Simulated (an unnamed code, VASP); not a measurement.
# Al2InN3: VASP beside the unnamed code

```
Al N In
1.0
    -1.60578    4.85766    2.28962
     1.60578   -4.85766    2.28962
     1.60578    4.85766   -2.28962
Al N In
2 3 1
Direct
  0.67161 0.00122 0.67039
  0.33083 0.00122 0.32961
  0.45734 0.27418 0.18316
  0.09102 0.27418 0.81684
  0.69606 0.19606 0.50000
  0.00315 0.00315 0.00000
```

Alike in both runs: task single point; functional PBE; k mesh 10 × 10 × 10; no spin polarisation.

```csv
,VASP,unnamed code
version,VASP 6.6.1,unnamed code
potentials or method,"VASP PAW PBE potentials, release 64 (Al, N, In_d)","plane waves, PAW"
plane-wave cutoff (eV),520,420
occupations,"gaussian, width 0.01 eV",fixed
valence electrons in the cell,34,34
```

|  | VASP | unnamed code | unnamed code less VASP |
| --- | --- | --- | --- |
| gap on the k mesh at the Fermi level (eV) | 1.76 | 1.77 | +0.007 |
| pressure (GPa) | 4.3 | 4.4 | +0.07 |
| rms of the force components (eV/Å) | 0.034 | 0.024 | -0.0100 |

How long it took:

|  | VASP | unnamed code |
| --- | --- | --- |
| wall time | not given | 17 s |
| run on | 1 core | 2 threads |
| processor | Intel Xeon 6975P-C (Granite Rapids) | Arm Neoverse V1 |
| launch command | `mpirun -np 1 vasp_std > vasp.out` | `dft run input.yaml --threads 2 --pin off --max-ram 3686MiB --backend cpu --events-out ev --progress --plain --runs-dir out` |

Each run was timed once on a host shared with other jobs, which can slow it. A time includes anything else that the run computed. The unnamed code was a development build. These times show the scale of the cost.
